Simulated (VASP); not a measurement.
# MgGaF5 (P4/mmm) in VASP: settings compared

The runs below take MgGaF5 through single point, relaxation of cell and atoms, with PBEsol, r2SCAN+rVV10.

Everything below comes from runs of VASP 6.6.1. Logs are shortened: lines on timing, memory, paths and dates and some standing lists are left out, and cuts for length are marked.

## Step 1: The cell of the first run

The structure is tetragonal, space group P4/mmm (No. 123). Conventional cell: a = 3.350 Å, b = 3.350 Å, c = 5.954 Å, α = 90.00°, β = 90.00°, γ = 90.00°. Mg (site symmetry 4/mmm) has 12 F at 2.37 to 2.47 Å within 3.1 Å. Within 2.7 Å of Ga (site symmetry 4/mmm) lie 8 F at 2.03 Å. Within 2.7 Å of F (site symmetry 2mm) lie 2 Ga at 2.03 Å and 7 F at 2.31 to 2.47 Å and 2 Mg at 2.47 Å. Within 3.1 Å of F (site symmetry 4/mmm) lie 4 Mg at 2.37 Å and 8 F at 2.47 Å and 2 Ga at 2.98 Å.

## Step 2: Single point, PBEsol

Contents of INCAR:

```
PREC     = Accurate       # precision mode
ENCUT    = 520            # plane-wave cutoff, eV
EDIFF    = 1E-6           # SCF threshold, eV
ISMEAR   = -1             # smearing method
SIGMA    = 0.03           # smearing width, eV
LREAL    = F              # projectors in reciprocal space
LASPH    = T              # aspherical terms in the spheres
NELM     = 100            # most SCF steps
ALGO     = Normal         # electronic algorithm
ISIF     = 2              # what is computed and relaxed
LWAVE    = F              # write WAVECAR
LCHARG   = F              # write CHGCAR
GGA      = PS             # functional
NBANDS   = 34             # bands
```

Contents of KPOINTS:

```
regular mesh
0
Gamma
  6 6 4
```

Contents of POSCAR:

```
MgGaF5
1.0
    3.3496309211      0.0000000000      0.0000000000
    0.0000000000      3.3496309211      0.0000000000
    0.0000000000      0.0000000000      5.9541369068
Mg Ga F
1 1 5
Direct
    0.5000000000      0.5000000000      0.0000000000
    0.0000000000      0.0000000000      0.5000000000
    0.0000000000      0.5000000000      0.3059504060
    0.0000000000      0.5000000000      0.6940495940
    0.5000000000      0.0000000000      0.3059504060
    0.5000000000      0.0000000000      0.6940495940
    0.0000000000      0.0000000000      0.0000000000
```

Potentials or basis: VASP PAW PBE potentials, release 64 (Mg, Ga_d, F).

Started as:

```sh
$ cat potpaw_PBE.64/Mg/POTCAR potpaw_PBE.64/Ga_d/POTCAR potpaw_PBE.64/F/POTCAR > POTCAR
$ mpirun -np 1 vasp_std > vasp.out
```

OUTCAR:

```text
PREC = Accurate
   ENCUT = 520
   EDIFF = 1E-6
   ISMEAR = -1
   LREAL = F
   LASPH = T
   NELM = 100
   ISIF = 2
   GGA = PS

 ion  position               nearest neighbor table
   1  0.500  0.500  0.000-   7 2.37   7 2.37   7 2.37   7 2.37   3 2.47   5 2.47   6 2.47   4 2.47
                             3 2.47   4 2.47   5 2.47   6 2.47
   2  0.000  0.000  0.500-   3 2.03   4 2.03   5 2.03   6 2.03   3 2.03   4 2.03   5 2.03   6 2.03

   3  0.000  0.500  0.306-   2 2.03   2 2.03   1 2.47   1 2.47
   4  0.000  0.500  0.694-   2 2.03   2 2.03   1 2.47   1 2.47
   5  0.500  0.000  0.306-   2 2.03   2 2.03   1 2.47   1 2.47
   6  0.500  0.000  0.694-   2 2.03   2 2.03   1 2.47   1 2.47
   7  0.000  0.000  0.000-   1 2.37   1 2.37   1 2.37   1 2.37

  LATTYP: Found a simple tetragonal cell.
 ALAT       =     3.3496309211
 C/A-ratio  =     1.7775501382

  Lattice vectors:

 A1 = (   3.3496309211,   0.0000000000,   0.0000000000)
 A2 = (   0.0000000000,   3.3496309211,   0.0000000000)
 A3 = (   0.0000000000,   0.0000000000,   5.9541369068)

Analysis of symmetry for initial positions (statically):
=====================================================================
 Subroutine PRICEL returns:
 Original cell was already a primitive cell.

 Routine SETGRP: Setting up the symmetry group for a
 simple tetragonal supercell.

 Subroutine GETGRP returns: Found 16 space group operations
 (whereof 16 operations were pure point group operations)
 out of a pool of 16 trial point group operations.

The static configuration has the point symmetry D_4h.

Analysis of symmetry for dynamics (positions and initial velocities):
=====================================================================
 Subroutine PRICEL returns:
 Original cell was already a primitive cell.

 Routine SETGRP: Setting up the symmetry group for a
 simple tetragonal supercell.

 Subroutine GETGRP returns: Found 16 space group operations
 (whereof 16 operations were pure point group operations)
 out of a pool of 16 trial point group operations.

The dynamic configuration has the point symmetry D_4h.

 Subroutine INISYM returns: Found 16 space group operations
 (whereof 16 operations are pure point group operations),
 and found     1 'primitive' translations

----------------------------------------------------------------------------------------

                                     Primitive cell

  volume of cell :      66.8056

  direct lattice vectors                    reciprocal lattice vectors
     3.349630921  0.000000000  0.000000000     0.298540354  0.000000000  0.000000000
     0.000000000  3.349630921  0.000000000     0.000000000  0.298540354  0.000000000
     0.000000000  0.000000000  5.954136907     0.000000000  0.000000000  0.167950455

  length of vectors
     3.349630921  3.349630921  5.954136907     0.298540354  0.298540354  0.167950455

  position of ions in fractional coordinates (direct lattice)
     0.500000000  0.500000000  0.000000000
     0.000000000  0.000000000  0.500000000
     0.000000000  0.500000000  0.305950406
     0.000000000  0.500000000  0.694049594
     0.500000000  0.000000000  0.305950406
     0.500000000  0.000000000  0.694049594
     0.000000000  0.000000000  0.000000000

  ion indices of the primitive-cell ions
   primitive index   ion index
                 1           1
                 2           2
                 3           3
                 4           4
                 5           5
                 6           6
                 7           7

----------------------------------------------------------------------------------------

 KPOINTS: regular mesh

Automatic generation of k-mesh.
 Grid dimensions read from file:
 generate k-points for:    6    6    4

 Generating k-lattice:

  Cartesian coordinates                     Fractional coordinates (reciprocal lattice)
     0.049756726  0.000000000  0.000000000     0.166666667  0.000000000  0.000000000
     0.000000000  0.049756726  0.000000000     0.000000000  0.166666667  0.000000000
     0.000000000  0.000000000  0.041987614     0.000000000  0.000000000  0.250000000

  Length of vectors
     0.049756726  0.049756726  0.041987614

  Shift w.r.t. Gamma in fractional coordinates (k-lattice)
     0.000000000  0.000000000  0.000000000

 Subroutine IBZKPT returns following result:
 ===========================================

 Found     30 irreducible k-points:

 Following reciprocal coordinates:
            Coordinates               Weight
  0.000000  0.000000  0.000000      1.000000
  0.166667  0.000000  0.000000      4.000000
  0.333333  0.000000  0.000000      4.000000
  0.500000  0.000000  0.000000      2.000000
  0.166667  0.166667  0.000000      4.000000
  0.333333  0.166667  0.000000      8.000000
[... 16 lines left out ...]
  0.333333  0.000000  0.500000      4.000000
  0.500000  0.000000  0.500000      2.000000
 [... further k-points ...]
   k-points           NKPTS =     30   k-points in BZ     NKDIM =     30   number of bands    NBANDS=     34
   number of dos      NEDOS =    301   number of ions     NIONS =      7
   total plane-waves  NPLWV =  37632
   dimension x,y,z NGX =    28 NGY =   28 NGZ =   48
   dimension x,y,z NGXF=    56 NGYF=   56 NGZF=   96
   ions per type =               1   1   5
   NGX,Y,Z   is equivalent  to a cutoff of  13.90, 13.90, 13.40 a.u.
   NGXF,Y,Z  is equivalent  to a cutoff of  27.79, 27.79, 26.80 a.u.
 SYSTEM =  unknown system
   PREC   = accura    normal or accurate (medium, high low for compatibility)
   ISTART =      0    job   : 0-new  1-cont  2-samecut
   ICHARG =      2    charge: 1-file 2-atom 10-const
   ISPIN  =      1    spin polarized calculation?
   LNONCOLLINEAR =      F non collinear calculations
   LSORBIT =      F    spin-orbit coupling
   LASPH  =      T    aspherical Exc in radial PAW
   ENCUT  =  520.0 eV  38.22 Ry    6.18 a.u.   6.23  6.23 11.07*2*pi/ulx,y,z
   NELM   =    100;   NELMIN=  2; NELMDL= -5     # of ELM steps
   EDIFF  = 0.1E-05   stopping-criterion for ELM
   LREAL  =      F    real-space projection
   EDIFFG = 0.1E-04   stopping-criterion for IOM
   NSW    =      0    number of steps for IOM
   IBRION =     -1    ionic relax: 0-MD 1-quasi-New 2-CG
   NFREE  =      0    steps in history (QN), initial steepest desc. (CG)
   ISIF   =      2    stress and relaxation
   ISYM   =      2    0-nonsym 1-usesym 2-fastsym
   POTIM  = 0.5000    time-step for ionic-motion
   TEBEG  =    0.0;   TEEND  =   0.0 temperature during run
   PSTRESS=    0.0 pullay stress
   NELECT =      50.0000    total number of electrons
   NUPDOWN=      -1.0000    fix difference up-down
   EMIN   =  10.00;   EMAX   =-10.00  energy-range for DOS
   EFERMI =   0.00;   METHOD = LEGACY
   ISMEAR =    -1;   SIGMA  =   0.03  broadening in eV -4-tet -1-fermi 0-gaus
   EFERMI_NEDOS =   21; number of points for ismear=-14 and -15
   IALGO  =     38    algorithm
   IMIX   =      4    mixing-type and parameters
     AMIX     =   0.40;   BMIX     =  1.00
     AMIX_MAG =   1.60;   BMIX_MAG =  1.00
  volume/ion in A,a.u.               =       9.54        64.40
  Fermi-wavevector in a.u.,A,eV,Ry     =   1.486371  2.808834 30.059339  2.209299
  Thomas-Fermi vector in A             =   2.599666
   LORBIT       =      0    0 simple, 1 ext, 2 COOP (PROOUT), +10 PAW based schemes
   GGA     = PS    functional components
   LHFCALC =     F    Hartree Fock is set to
   AEXX    =    0.0000 exact exchange contribution
   IVDW    =     0    specifies the selected vdW correction
   LEPSILON=     F    determine dielectric tensor
   LRPA    =     F    only Hartree local field effects (RPA)
 non-spin polarized calculation
  energy-cutoff  :      520.00
  volume of cell :       66.81
 maximum number of plane-waves:      1824
 NGX is ok and might be reduce to    28

 number of electron      50.0000004 magnetization

 Free energy of the ion-electron system (eV)
  ---------------------------------------------------
  ext. energy  EPLUGINS =         0.00000000
  ---------------------------------------------------
  free energy    TOTEN  =       -32.88934978 eV

  energy without entropy =      -32.88934978  energy(sigma->0) =      -32.88934978

 E-fermi :   2.3626     XC(G=0): -11.3933

 val. band max:        1.6806512908   @ k =   0.3333   0.0000   0.0000
 cond. band min:       5.0332383160   @ k =   0.0000   0.0000   0.0000
 fundamental gap:      3.3525870253
 Fermi energy:         2.3626143777

 k-point     1 :       0.0000    0.0000    0.0000
  band No.  band energies     occupation
      1     -21.0095      2.00000
      2     -20.0826      2.00000
      3     -19.0962      2.00000
      4     -18.4311      2.00000
      5     -18.1042      2.00000
      6     -11.0113      2.00000
[... 26 lines left out ...]
     33      14.9698      0.00000
     34      17.9826      0.00000

 k-point     2 :       0.1667    0.0000    0.0000
  band No.  band energies     occupation
      1     -20.8746      2.00000
      2     -19.9859      2.00000
      3     -19.2038      2.00000
      4     -18.5600      2.00000
      5     -18.0906      2.00000
      6     -11.0062      2.00000
[... 26 lines left out ...]
     33      14.9473      0.00000
     34      17.5590      0.00000

 k-point     3 :       0.3333    0.0000    0.0000
  band No.  band energies     occupation
      1     -20.5097      2.00000
      2     -19.7137      2.00000
      3     -19.5191      2.00000
      4     -18.8947      2.00000
      5     -18.0614      2.00000
      6     -10.9961      2.00000
[... 26 lines left out ...]
     33      16.4694      0.00000
     34      16.7826      0.00000

 k-point     4 :       0.5000    0.0000    0.0000
  band No.  band energies     occupation
      1     -20.1047      2.00000
      2     -19.9007      2.00000
      3     -19.3567      2.00000
      4     -19.2814      2.00000
      5     -18.0458      2.00000
      6     -10.9910      2.00000
[... 26 lines left out ...]
     33      16.3325      0.00000
     34      17.6582      0.00000

 k-point     5 :       0.1667    0.1667    0.0000
  band No.  band energies     occupation
      1     -20.7490      2.00000
      2     -19.8990      2.00000
      3     -19.2878      2.00000
      4     -18.6674      2.00000
      5     -18.0817      2.00000
      6     -10.9318      2.00000
[... 621 lines left out ...]
 k-point    22 :       0.1667    0.0000    0.5000
  band No.  band energies     occupation
      1     -20.7803      2.00000
      2     -20.1412      2.00000
      3     -19.1938      2.00000
      4     -18.5748      2.00000
      5     -18.0178      2.00000
      6     -11.0068      2.00000
[... 26 lines left out ...]
     33      16.5785      0.00000
     34      17.1283      0.00000

 k-point    23 :       0.3333    0.0000    0.5000
  band No.  band energies     occupation
      1     -20.4303      2.00000
      2     -19.8376      2.00000
      3     -19.4991      2.00000
      4     -18.9363      2.00000
      5     -17.9911      2.00000
      6     -10.9966      2.00000
[... 26 lines left out ...]
     33      16.6919      0.00000
     34      17.6114      0.00000

 k-point    24 :       0.5000    0.0000    0.5000
  band No.  band energies     occupation
      1     -20.0254      2.00000
      2     -19.8820      2.00000
      3     -19.4253      2.00000
      4     -19.3784      2.00000
      5     -17.9751      2.00000
      6     -10.9915      2.00000
[... 26 lines left out ...]
     33      16.4325      0.00000
     34      18.2456      0.00000

 [... further k-points ...]

------------------------ aborting loop because EDIFF is reached ----------------------------------------

  FORCE on cell =-STRESS in cart. coord.  units (eV):
  Direction    XX          YY          ZZ          XY          YZ          ZX
  --------------------------------------------------------------------------------------
  -------------------------------------------------------------------------------------
  Total        0.0190147      0.0190147     -0.0437008      0.0000000     -0.0000000      0.0000000
  in kB        0.4560247      0.4560247     -1.0480638      0.0000000     -0.0000000      0.0000000
  external PRESSURE =      -0.0453381 kB  Pullay stress =       0.0000000 kB

 VOLUME and BASIS-vectors are now :
 -----------------------------------------------------------------------------
  energy-cutoff  :      520.00
  volume of cell :       66.81
      direct lattice vectors                 reciprocal lattice vectors
     3.349630921  0.000000000  0.000000000     0.298540354  0.000000000  0.000000000
     0.000000000  3.349630921  0.000000000     0.000000000  0.298540354  0.000000000
     0.000000000  0.000000000  5.954136907     0.000000000  0.000000000  0.167950455

 POSITION                                       TOTAL-FORCE (eV/Angst)
 -----------------------------------------------------------------------------------
      1.67482      1.67482      0.00000        -0.000000      0.000000      0.000000
      0.00000      0.00000      2.97707        -0.000000      0.000000      0.000000
      0.00000      1.67482      1.82167        -0.000000     -0.000000     -0.059476
      0.00000      1.67482      4.13247         0.000000     -0.000000      0.059476
      1.67482      0.00000      1.82167         0.000000      0.000000     -0.059476
      1.67482      0.00000      4.13247        -0.000000      0.000000      0.059476
      0.00000      0.00000      0.00000        -0.000000      0.000000      0.000000
 -----------------------------------------------------------------------------------
    total drift:                               -0.000000      0.000000      0.000000

  FREE ENERGIE OF THE ION-ELECTRON SYSTEM (eV)
  ---------------------------------------------------
  free  energy   TOTEN  =       -32.8893497783 eV

  energy  without entropy=      -32.8893497783  energy(sigma->0) =      -32.88934978
```

Run time: 49 s. Hardware: 1 thread of Intel Xeon Platinum 8488C (Sapphire Rapids), shared host; peak memory 0.22 GiB.

Results:

* Free energy: -32.8893 eV
* Pressure: 0.0 GPa
* Largest force: 0.059 eV/Å
* Band gap on the k mesh: 3.35 eV (least direct gap 3.60 eV)

Forces in eV/Å, atoms in the order of the input:
```
Mg   0.000  0.000  0.000
Ga   0.000  0.000  0.000
F    0.000  0.000 -0.059
F    0.000  0.000  0.059
F    0.000  0.000 -0.059
F    0.000  0.000  0.059
F    0.000  0.000  0.000
```

Levels at points of the mesh, in eV from the valence-band top:
```
           k point  band 23  band 24  band 25  band 26  band 27  band 28
(0.00, 0.00, 0.00)    -0.76    -0.76    -0.25     3.35     6.60     9.91
(0.50, 0.00, 0.00)    -1.50    -1.32     0.00     6.23     8.56     9.89
(0.50, 0.50, 0.00)    -0.48    -0.39    -0.17     6.63     7.95    10.88
(0.00, 0.00, 0.50)    -1.03    -0.71    -0.71     4.60     6.03     9.73
(0.50, 0.00, 0.50)    -1.08    -0.52    -0.25     6.34     8.85     9.99
(0.50, 0.50, 0.50)    -0.48    -0.39    -0.18     6.77     8.31    11.45
```

Caveat: the PAW data sets were made with another functional, which shifts forces and pressure a little. A k mesh can miss the band edges.

## Step 3: Single point, r2SCAN+rVV10

This run uses another cell than the first one, of 9.38 Å³/atom.

Contents of POSCAR:

```
MgGaF5
1.0
    3.3298110536      0.0000000000      0.0000000000
    0.0000000000      3.3298110536      0.0000000000
    0.0000000000      0.0000000000      5.9202509873
Mg Ga F
1 1 5
Direct
    0.5000000000      0.5000000000      0.0000000000
    0.0000000000      0.0000000000      0.5000000000
    0.0000000000      0.5000000000      0.3062302822
    0.0000000000      0.5000000000      0.6937697178
    0.5000000000      0.0000000000      0.3062302822
    0.5000000000      0.0000000000      0.6937697178
    0.0000000000      0.0000000000      0.0000000000
```

Contents of INCAR.step1:

```
SYSTEM = MgGaF5
ALGO = Normal ; EDIFF = 1E-4
ENCUT = 520 ; GGA = PE
ISMEAR = -1 ; LASPH = .TRUE.
LCHARG = .FALSE. ; LREAL = .FALSE.
LWAVE = .TRUE. ; NBANDS = 34
NELM = 60 ; PREC = Accurate
SIGMA = 0.03
```

Contents of INCAR.step2:

```
SYSTEM = MgGaF5
ALGO = Normal ; BPARAM = 11.95
CPARAM = 0.0093 ; EDIFF = 1E-6
ENCUT = 520 ; ISIF = 2
ISMEAR = -1 ; ISTART = 1
IVDW_NL = 2 ; LASPH = .TRUE.
LCHARG = .FALSE. ; LMIXTAU = .TRUE.
LREAL = .FALSE. ; LUSE_VDW = .TRUE.
LWAVE = .FALSE. ; METAGGA = R2SCAN
NBANDS = 34 ; NELM = 60
PREC = Accurate ; SIGMA = 0.03
```

Contents of KPOINTS:

```
k-points
0
G
  8 8 4
  0 0 0
```

Potentials or basis: VASP PAW PBE potentials, release 64 (Mg, Ga_d, F).

Started as:

```sh
$ cat potpaw_PBE.64/Mg/POTCAR potpaw_PBE.64/Ga_d/POTCAR potpaw_PBE.64/F/POTCAR > POTCAR
$ cp INCAR.step1 INCAR
$ mpirun -np 1 vasp_std > vasp.out
$ cp INCAR.step2 INCAR
$ mpirun -np 1 vasp_std > vasp.out
```

Wall time 4.1 min (1 thread of Intel Xeon Platinum 8488C (Sapphire Rapids), shared host); peak memory 0.39 GiB.

Results (log left out):

| Property | Result |
| --- | --- |
| Free energy | -49.1535 eV |
| Pressure | 0.2 GPa |
| Largest force | 0.085 eV/Å |
| Band gap on the k mesh | 4.45 eV (least direct gap 4.68 eV) |

Forces in eV/Å, atoms in the order of the input:
```
Mg   0.000  0.000  0.000
Ga   0.000  0.000  0.000
F    0.000  0.000 -0.085
F    0.000  0.000  0.085
F    0.000  0.000 -0.085
F    0.000  0.000  0.085
F    0.000  0.000  0.000
```

Stress tensor (GPa, compression positive):
```
0.34 0.00 0.00
0.00 0.34 0.00
0.00 0.00 0.05
```

Levels at points of the mesh, in eV from the valence-band top:
```csv
k point,band 23,band 24,band 25,band 26,band 27,band 28
"(0.00, 0.00, 0.00)",-0.80,-0.80,-0.23,4.45,7.72,11.23
"(0.50, 0.00, 0.00)",-1.51,-1.33,0.00,7.34,9.76,11.13
"(0.50, 0.50, 0.00)",-0.50,-0.44,-0.20,7.79,9.15,12.23
"(0.00, 0.00, 0.50)",-0.96,-0.73,-0.73,5.62,7.16,11.04
"(0.50, 0.00, 0.50)",-1.09,-0.52,-0.26,7.45,10.09,11.23
"(0.50, 0.50, 0.50)",-0.48,-0.43,-0.21,7.92,9.56,12.85
```

Caveat: the PAW data sets were made with another functional, which shifts forces and pressure a little. A k mesh can miss the band edges.

(Continued in part 2 of 2.)
